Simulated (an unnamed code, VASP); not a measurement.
One calculation of RbBr, two programs

```xyz
2
Lattice="0.0000 3.4608 3.4608 3.4608 0.0000 3.4608 3.4608 3.4608 0.0000" Properties=species:S:1:pos:R:3 pbc="T T T"
Rb    0.0000    0.0000    0.0000
Br    3.4608    3.4608    3.4608
```

Alike in both runs: task single point; functional HSE06; k mesh 4 × 4 × 4; no spin polarisation.

|  | VASP | unnamed code |
| --- | --- | --- |
| version | VASP 6.6.1 | unnamed code |
| potentials or method | VASP PAW PBE potentials, release 64 (Rb_sv, Br) | plane waves |
| plane-wave cutoff (eV) | 520 | 420 |
| occupations | methfessel-paxton of order 1, width 0.5 eV | cold, width 0.5 eV |
| valence electrons in the cell | 16 | 16 |

The unnamed code gave:

* gap on the k mesh at the Fermi level (eV): 5.44
* pressure (GPa): 0.3

Q: Estimate VASP's values.

A: gap on the k mesh at the Fermi level (eV): 5.43; pressure (GPa): 0.2.

The unnamed code's warnings: stress exchange threshold loose, stress scf threshold loose.

Run times:

- unnamed code: 11 s of wall time on 4 threads (processor not recorded), started by `dft run input.yaml --threads 4 --pin off --max-ram 3686MiB --backend cpu --events-out ev --progress --plain --runs-dir out`.

Each run was timed once on a host shared with other jobs, which can slow it. A time includes anything else that the run computed. The unnamed code was a development build.
